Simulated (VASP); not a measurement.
# HfB5 (F-43m) in VASP: further runs

The runs below take HfB5 through relaxation of cell and atoms, single point, with PBE.

All numbers are computed with VASP 6.6.1; they aren't measurements. Logs are shortened: lines on timing, memory, paths and dates and some standing lists are left out, and cuts for length are marked.

### Step 1. The cell of the first run

The structure is cubic, space group F-43m (No. 216). The conventional cell has a = 6.009 Å, b = 6.009 Å, c = 6.009 Å, α = 90.00°, β = 90.00°, γ = 90.00°. Hf (site symmetry -43m) has 16 B at 2.49 to 2.60 Å within 3.3 Å. Within 3.3 Å of B (site symmetry -43m) lie 12 B at 2.49 Å and 4 Hf at 2.60 Å. B (site symmetry 3m) has 9 B at 2.12 to 2.49 Å and 3 Hf at 2.49 Å within 2.8 Å.

The cell was generated, and may not be a known phase.

### Step 2. Relaxation of cell and atoms, PBE

Input file INCAR:

```
PREC = Accurate
ENCUT = 500
EDIFF = 1E-7
ISMEAR = 0
SIGMA = 0.1
LREAL = False
LASPH = True
NELM = 120
ALGO = Normal
ISIF = 3
LWAVE = False
LCHARG = False
GGA = PE
IBRION = 2
NSW = 90
EDIFFG = -0.04
GGA_COMPAT = False
NELMIN = 4
```

Input file KPOINTS:

```
Automatic mesh
0
Gamma
  6 6 6
```

Input file POSCAR:

```
HfB5
1.0
    0.0000000000      3.0046037600      3.0046037600
    3.0046037600      0.0000000000      3.0046037600
    3.0046037600      3.0046037600      0.0000000000
Hf B
1 5
Direct
    0.0000000000      0.0000000000      0.0000000000
    0.7500000000      0.7500000000      0.7500000000
    0.3750000000      0.3750000000      0.8750000000
    0.3750000000      0.8750000000      0.3750000000
    0.8750000000      0.3750000000      0.3750000000
    0.3750000000      0.3750000000      0.3750000000
```

Potentials or basis: VASP PAW PBE potentials, release 64 (Hf_pv, B).

On the command line:

```bash
$ cat potpaw_PBE.64/Hf_pv/POTCAR potpaw_PBE.64/B/POTCAR > POTCAR
$ mpirun -np 1 vasp_std > vasp.out
```

OUTCAR:

```text
PREC = Accurate
   ENCUT = 500
   EDIFF = 1E-7
   ISMEAR = 0
   LREAL = False
   LASPH = True
   NELM = 120
   ISIF = 3
   GGA = PE
   IBRION = 2
   NSW = 90
   EDIFFG = -0.04
   NELMIN = 4

 ion  position               nearest neighbor table
   1  0.000  0.000  0.000-   3 2.49   4 2.49   5 2.49   4 2.49   5 2.49   6 2.49   3 2.49   5 2.49
                             6 2.49   3 2.49   4 2.49   6 2.49   2 2.60   2 2.60   2 2.60   2 2.60
   2  0.750  0.750  0.750-   1 2.60   1 2.60   1 2.60   1 2.60
   3  0.375  0.375  0.875-   6 2.12   4 2.12   5 2.12   6 2.12   4 2.12   5 2.12   1 2.49   1 2.49
                             1 2.49
   4  0.375  0.875  0.375-   6 2.12   3 2.12   3 2.12   5 2.12   6 2.12   5 2.12   1 2.49   1 2.49
                             1 2.49
   5  0.875  0.375  0.375-   6 2.12   3 2.12   4 2.12   3 2.12   4 2.12   6 2.12   1 2.49   1 2.49
                             1 2.49
   6  0.375  0.375  0.375-   3 2.12   4 2.12   5 2.12   3 2.12   4 2.12   5 2.12   1 2.49   1 2.49
                             1 2.49

  LATTYP: Found a face centered cubic cell.
 ALAT       =     6.0092075200

  Lattice vectors:

 A1 = (   0.0000000000,   3.0046037600,   3.0046037600)
 A2 = (   3.0046037600,   0.0000000000,   3.0046037600)
 A3 = (   3.0046037600,   3.0046037600,   0.0000000000)

Analysis of symmetry for initial positions (statically):
=====================================================================
 Subroutine PRICEL returns:
 Original cell was already a primitive cell.

 Routine SETGRP: Setting up the symmetry group for a
 face centered cubic supercell.

 Subroutine GETGRP returns: Found 24 space group operations
 (whereof 24 operations were pure point group operations)
 out of a pool of 48 trial point group operations.

The static configuration has the point symmetry T_d .

Analysis of symmetry for dynamics (positions and initial velocities):
=====================================================================
 Subroutine PRICEL returns:
 Original cell was already a primitive cell.

 Routine SETGRP: Setting up the symmetry group for a
 face centered cubic supercell.

 Subroutine GETGRP returns: Found 24 space group operations
 (whereof 24 operations were pure point group operations)
 out of a pool of 48 trial point group operations.

The dynamic configuration has the point symmetry T_d .

 Subroutine INISYM returns: Found 24 space group operations
 (whereof 24 operations are pure point group operations),
 and found     1 'primitive' translations

----------------------------------------------------------------------------------------

                                     Primitive cell

  volume of cell :      54.2490

  direct lattice vectors                    reciprocal lattice vectors
     0.000000000  3.004603760  3.004603760    -0.166411294  0.166411294  0.166411294
     3.004603760  0.000000000  3.004603760     0.166411294 -0.166411294  0.166411294
     3.004603760  3.004603760  0.000000000     0.166411294  0.166411294 -0.166411294

  length of vectors
     4.249151387  4.249151387  4.249151387     0.288232816  0.288232816  0.288232816

  position of ions in fractional coordinates (direct lattice)
     0.000000000  0.000000000  0.000000000
     0.750000000  0.750000000  0.750000000
     0.375000000  0.375000000  0.875000000
     0.375000000  0.875000000  0.375000000
     0.875000000  0.375000000  0.375000000
     0.375000000  0.375000000  0.375000000

  ion indices of the primitive-cell ions
   primitive index   ion index
                 1           1
                 2           2
                 3           3
                 4           4
                 5           5
                 6           6

----------------------------------------------------------------------------------------

 KPOINTS: Automatic mesh

Automatic generation of k-mesh.
 Grid dimensions read from file:
 generate k-points for:    6    6    6

 Generating k-lattice:

  Cartesian coordinates                     Fractional coordinates (reciprocal lattice)
    -0.027735216  0.027735216  0.027735216     0.166666667  0.000000000  0.000000000
     0.027735216 -0.027735216  0.027735216     0.000000000  0.166666667  0.000000000
     0.027735216  0.027735216 -0.027735216     0.000000000  0.000000000  0.166666667

  Length of vectors
     0.048038803  0.048038803  0.048038803

  Shift w.r.t. Gamma in fractional coordinates (k-lattice)
     0.000000000  0.000000000  0.000000000

 Subroutine IBZKPT returns following result:
 ===========================================

 Found     16 irreducible k-points:

 Following reciprocal coordinates:
            Coordinates               Weight
  0.000000  0.000000  0.000000      1.000000
  0.166667  0.000000  0.000000      8.000000
  0.333333  0.000000  0.000000      8.000000
  0.500000  0.000000  0.000000      4.000000
  0.166667  0.166667  0.000000      6.000000
  0.333333  0.166667  0.000000     24.000000
[... 8 lines left out ...]
 -0.333333  0.333333  0.166667     24.000000
 -0.333333  0.500000  0.166667     12.000000
   k-points           NKPTS =     16   k-points in BZ     NKDIM =     16   number of bands    NBANDS=     16
   number of dos      NEDOS =    301   number of ions     NIONS =      6
   total plane-waves  NPLWV =  32768
   dimension x,y,z NGX =    32 NGY =   32 NGZ =   32
   dimension x,y,z NGXF=    64 NGYF=   64 NGZF=   64
   ions per type =               1   5
   NGX,Y,Z   is equivalent  to a cutoff of  12.52, 12.52, 12.52 a.u.
   NGXF,Y,Z  is equivalent  to a cutoff of  25.04, 25.04, 25.04 a.u.
 SYSTEM =  unknown system
   PREC   = accura    normal or accurate (medium, high low for compatibility)
   ISTART =      0    job   : 0-new  1-cont  2-samecut
   ICHARG =      2    charge: 1-file 2-atom 10-const
   ISPIN  =      1    spin polarized calculation?
   LNONCOLLINEAR =      F non collinear calculations
   LSORBIT =      F    spin-orbit coupling
   LASPH  =      T    aspherical Exc in radial PAW
   ENCUT  =  500.0 eV  36.75 Ry    6.06 a.u.   7.75  7.75  7.75*2*pi/ulx,y,z
   NELM   =    120;   NELMIN=  4; NELMDL= -5     # of ELM steps
   EDIFF  = 0.1E-06   stopping-criterion for ELM
   LREAL  =      F    real-space projection
   EDIFFG = -.4E-01   stopping-criterion for IOM
   NSW    =     90    number of steps for IOM
   IBRION =      2    ionic relax: 0-MD 1-quasi-New 2-CG
   NFREE  =      1    steps in history (QN), initial steepest desc. (CG)
   ISIF   =      3    stress and relaxation
   ISYM   =      2    0-nonsym 1-usesym 2-fastsym
   POTIM  = 0.5000    time-step for ionic-motion
   TEBEG  =    0.0;   TEEND  =   0.0 temperature during run
   PSTRESS=    0.0 pullay stress
   NELECT =      25.0000    total number of electrons
   NUPDOWN=      -1.0000    fix difference up-down
   EMIN   =  10.00;   EMAX   =-10.00  energy-range for DOS
   EFERMI =   0.00;   METHOD = LEGACY
   ISMEAR =     0;   SIGMA  =   0.10  broadening in eV -4-tet -1-fermi 0-gaus
   EFERMI_NEDOS =   21; number of points for ismear=-14 and -15
   IALGO  =     38    algorithm
   IMIX   =      4    mixing-type and parameters
     AMIX     =   0.40;   BMIX     =  1.00
     AMIX_MAG =   1.60;   BMIX_MAG =  1.00
  volume/ion in A,a.u.               =       9.04        61.02
  Fermi-wavevector in a.u.,A,eV,Ry     =   1.264516  2.389589 21.755722  1.599000
  Thomas-Fermi vector in A             =   2.397817
   LORBIT       =      0    0 simple, 1 ext, 2 COOP (PROOUT), +10 PAW based schemes
   GGA     = PE    functional components
   LHFCALC =     F    Hartree Fock is set to
   AEXX    =    0.0000 exact exchange contribution
   IVDW    =     0    specifies the selected vdW correction
   LEPSILON=     F    determine dielectric tensor
   LRPA    =     F    only Hartree local field effects (RPA)
 conjugate gradient relaxation of ions
 non-spin polarized calculation
 Gauss-broadening in eV      SIGMA  =   0.10
  energy-cutoff  :      500.00
  volume of cell :       54.25
 maximum number of plane-waves:      1411
   NGX = 15   NGY = 15   NGZ = 15

--------------------------------------- Ionic step        1  -------------------------------------------

 number of electron      24.9999998 magnetization

 Free energy of the ion-electron system (eV)
  ---------------------------------------------------
  ext. energy  EPLUGINS =         0.00000000
  ---------------------------------------------------
  free energy    TOTEN  =       -38.23255246 eV

  energy without entropy =      -38.21318265  energy(sigma->0) =      -38.22286755

------------------------ aborting loop because EDIFF is reached ----------------------------------------

  FORCE on cell =-STRESS in cart. coord.  units (eV):
  Direction    XX          YY          ZZ          XY          YZ          ZX
  --------------------------------------------------------------------------------------
  -------------------------------------------------------------------------------------
  Total       -3.4304850     -3.4304850     -3.4304850      0.0000000      0.0000000      0.0000000
  in kB     -101.3151735   -101.3151735   -101.3151735      0.0000000      0.0000000      0.0000000
  external PRESSURE =    -101.3151735 kB  Pullay stress =       0.0000000 kB

 VOLUME and BASIS-vectors are now :
 -----------------------------------------------------------------------------
  energy-cutoff  :      500.00
  volume of cell :       54.25
      direct lattice vectors                 reciprocal lattice vectors
     0.000000000  3.004603760  3.004603760    -0.166411294  0.166411294  0.166411294
     3.004603760  0.000000000  3.004603760     0.166411294 -0.166411294  0.166411294
     3.004603760  3.004603760  0.000000000     0.166411294  0.166411294 -0.166411294
[... 241 lines left out ...]
 POSITION                                       TOTAL-FORCE (eV/Angst)
 -----------------------------------------------------------------------------------
      0.00000      0.00000      0.00000        -0.000000     -0.000000     -0.000000
      4.43713      4.43713      4.43713        -0.000000     -0.000000     -0.000000
      3.59271      3.59271      2.32346         0.246502      0.246502     -0.246502
      3.59271      2.32346      3.59271         0.246502     -0.246502      0.246502
      2.32346      3.59271      3.59271        -0.246502      0.246502      0.246502
      2.32346      2.32346      2.32346        -0.246502     -0.246502     -0.246502
 -----------------------------------------------------------------------------------
    total drift:                                0.000000      0.000000     -0.000000

  FREE ENERGIE OF THE ION-ELECTRON SYSTEM (eV)
  ---------------------------------------------------
  free  energy   TOTEN  =       -38.6786558688 eV

  energy  without entropy=      -38.6716495213  energy(sigma->0) =      -38.67515270

--------------------------------------- Ionic step        8  -------------------------------------------

 number of electron      24.9999998 magnetization

 Free energy of the ion-electron system (eV)
  ---------------------------------------------------
  ext. energy  EPLUGINS =         0.00000000
  ---------------------------------------------------
  free energy    TOTEN  =       -38.70018614 eV

  energy without entropy =      -38.69119976  energy(sigma->0) =      -38.69569295

 E-fermi :   6.6420     XC(G=0): -12.3321

 val. band max:        6.5916476757   @ k =  -0.3333   0.5000   0.1667
 cond. band min:       6.6632153539   @ k =   0.5000   0.3333   0.1667
 fundamental gap:      0.0715676783
 Fermi energy:         6.6419610813

 k-point     1 :       0.0000    0.0000    0.0000
  band No.  band energies     occupation
      1     -22.5706      2.00000
      2     -22.5706      2.00000
      3     -22.5706      2.00000
      4      -7.7049      2.00000
      5      -0.2379      2.00000
      6       1.3315      2.00000
[... 8 lines left out ...]
     15      10.0437      0.00000
     16      10.0437      0.00000
[... 305 lines left out ...]
 POSITION                                       TOTAL-FORCE (eV/Angst)
 -----------------------------------------------------------------------------------
      0.00000      0.00000      0.00000        -0.000000     -0.000000      0.000000
      4.45455      4.45455      4.45455        -0.000000     -0.000000      0.000000
      3.61665      3.61665      2.32275         0.017576      0.017576     -0.017576
      3.61665      2.32275      3.61665         0.017576     -0.017576      0.017576
      2.32275      3.61665      3.61665        -0.017576      0.017576      0.017576
      2.32275      2.32275      2.32275        -0.017576     -0.017576     -0.017576
 -----------------------------------------------------------------------------------
    total drift:                                0.000000      0.000000      0.000000

  FREE ENERGIE OF THE ION-ELECTRON SYSTEM (eV)
  ---------------------------------------------------
  free  energy   TOTEN  =       -38.7001861363 eV

  energy  without entropy=      -38.6911997633  energy(sigma->0) =      -38.69569295

 reached required accuracy - stopping structural energy minimisation
```

It took 2.2 min on 1 thread of Intel Xeon 8481C, shared host; peak memory 0.19 GiB.

What came out:

```
Free energy                           : -38.7002 eV
Relaxed volume                        : 8.73 Å³/atom
Relaxed cell                          : a = 4.200 Å, b = 4.200 Å, c = 4.200 Å, α = 60.00°, β = 60.00°, γ = 60.00°
Space group after relaxing (to 0.1 Å) : F-43m (No. 216)
Energy gained by relaxing             : 77.9 meV/atom
Ionic steps                           : 8
Pressure after relaxing               : -0.1 GPa
Band gap on the k mesh                : zero (an odd number of electrons rules out a gap without spin polarisation)
```

Step by step:
```
step  energy change (eV)  largest force (eV/Å)  pressure (GPa)  volume (Å³)
   1              0.0000                0.6991          -10.13        54.25
   2             -0.1697                0.7830            6.31        49.88
   3             -0.1733                0.7875            4.03        50.39
   4             -0.3155                0.6345            5.59        50.20
   5             -0.3951                0.1261           10.30        49.92
   6             -0.4413                0.5177            1.89        52.36
   7             -0.4461                0.4270            3.66        51.77
   8             -0.4676                0.0304           -0.06        52.38
```

Final structure:
```yaml
crystal:
  lattice:
    - [0.00000, 2.96970, 2.96970]
    - [2.96970, 0.00000, 2.96970]
    - [2.96970, 2.96970, 0.00000]
  atoms:
    - { symbol: Hf, position: [0.00000, 0.00000, 0.00000] }
    - { symbol: B, position: [0.75000, 0.75000, 0.75000] }
    - { symbol: B, position: [0.39107, 0.39107, 0.82678] }
    - { symbol: B, position: [0.39107, 0.82678, 0.39107] }
    - { symbol: B, position: [0.82678, 0.39107, 0.39107] }
    - { symbol: B, position: [0.39107, 0.39107, 0.39107] }
```

Caveat: spin-orbit coupling is left out, which moves the levels of the heavy elements; an odd number of electrons without spin polarisation forces a metal; a magnetic or distorted state may lie lower.

[end of part 1 of 2]

The gap in the log of VASP goes by the Fermi energy; the results here count the filled bands.